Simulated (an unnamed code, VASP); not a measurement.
# TiSi2: VASP beside the unnamed code

INCAR

```
PREC = Accurate
ENCUT = 520
EDIFF = 1E-6
ISMEAR = 0
SIGMA = 0.1
LREAL = F
LASPH = T
NELM = 100
ALGO = Normal
ISIF = 2
LWAVE = F
LCHARG = F
GGA = PS
NBANDS = 29
```

KPOINTS

```
regular mesh
0
Gamma
  6 6 6
```

File POSCAR:

```
TiSi2
1.0
    1.7651050200     -6.7592815400      0.0000000000
    1.7651050200      6.7592815400      0.0000000000
    0.0000000000      0.0000000000      3.5651739700
Ti Si
2 4
Direct
    0.8968819200      0.1031180800      0.7500000000
    0.1031180800      0.8968819200      0.2500000000
    0.5582514500      0.4417485500      0.7500000000
    0.4417485500      0.5582514500      0.2500000000
    0.2496851800      0.7503148200      0.7500000000
    0.7503148200      0.2496851800      0.2500000000
```

Input for the unnamed code:

```yaml
crystal:
  lattice:
    - [1.76510502, -6.75928154, 0.0]
    - [1.76510502, 6.75928154, 0.0]
    - [0.0, 0.0, 3.56517397]
  atoms:
    - { symbol: Ti, position: [0.89688192, 0.10311808, 0.75] }
    - { symbol: Ti, position: [0.10311808, 0.89688192, 0.25] }
    - { symbol: Si, position: [0.55825145, 0.44174855, 0.75] }
    - { symbol: Si, position: [0.44174855, 0.55825145, 0.25] }
    - { symbol: Si, position: [0.24968518, 0.75031482, 0.75] }
    - { symbol: Si, position: [0.75031482, 0.24968518, 0.25] }
basis:
  ecutwfc: 420
kpoints:
  mp_grid: { grid: [6, 6, 6] }
hamiltonian:
  xc: pbesol
  pseudopotentials: { kind: paw, paw: { folder: soft_1 } }
scf:
  occupations: { method: gaussian, width: 0.1 }
output:
  forces: true
  stress: true
  eigenvalues: true
```

Alike in both runs: task single point; functional PBEsol; k mesh 6 × 6 × 6; occupations gaussian, width 0.1 eV; no spin polarisation.

|  | VASP | unnamed code |
| --- | --- | --- |
| version | VASP 6.6.1 | unnamed code |
| potentials or method | VASP PAW PBE potentials, release 64 (Ti_sv, Si) | scalar-relativistic, plane waves, PAW |
| plane-wave cutoff (eV) | 520 | 420 |
| valence electrons in the cell | 40 | 40 |

```tsv
	VASP	unnamed code	unnamed code less VASP
gap on the k mesh at the Fermi level (eV)	none	none	-
pressure (GPa)	-2.1	-2.2	-0.10
traceless stress, the component that is largest in VASP (GPa)	-0.32	-0.28	+0.038
rms of the force components (eV/Å)	0.078	0.078	-0.0001
```

VASP's potentials were made for PBE, not for PBEsol, and the unnamed code warns of the same on its side. Atom by atom the forces differ by 0.000 eV/Å (rms over components). A gap of «none» marks a metal or a gap that the smearing closes.

Time and hardware:

|  | VASP | unnamed code |
| --- | --- | --- |
| wall time | not given | 2.5 s |
| run on | 1 core | 4 threads |
| processor | Intel Xeon Platinum 8559C (Emerald Rapids) | AMD EPYC 7R43 (Zen 3) |
| launch command | `mpirun -np 1 vasp_std > vasp.out` | `dft run input.yaml --threads 4 --pin off --max-ram 10240MiB --backend cpu --events-out ev --progress --plain --runs-dir out` |

Each run was timed once on a shared host, so it is rough. A time includes anything else that the run computed. The unnamed code was a development build. These times show the scale of the cost.
